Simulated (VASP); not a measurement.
V: single point with PBE

V:

```
CELL_PARAMETERS angstrom
-1.49851 1.49851 1.49851
1.49851 -1.49851 1.49851
1.49851 1.49851 -1.49851
ATOMIC_POSITIONS crystal
V 0.00000 0.00000 0.00000
```

```yaml
Program: VASP 6.6.1
Task: single point
Functional: PBE
Potentials_or_basis: VASP PAW PBE potentials, release 64 (V_sv)
Cutoff: 500 eV
k_mesh: 20 × 20 × 20
Occupations: gaussian, width 0.1 eV
Spin: no spin polarisation
Dipole_correction: no
Further_INCAR_settings: ALGO = Normal; EDIFF = 1e-06; NBANDS = 12
```

The pressure is 0.1 GPa. The band gap on the k mesh is zero (an odd number of electrons rules out a gap without spin polarisation).

Levels at points of the mesh, in eV from the Fermi level:
```
           k point  band 5  band 6  band 7  band 8  band 9  band 10
(0.00, 0.00, 0.00)   -6.58    0.41    0.41    0.41    2.42     2.42
(0.50, 0.00, 0.00)   -3.17   -1.13    1.65    2.42    2.78     4.12
(0.50, 0.50, 0.50)   -2.99   -2.99    3.72    3.72    3.72    10.21
```

It took 46 s on 1 thread of Intel Xeon 8481C, on a shared host, peak memory 0.15 GiB.
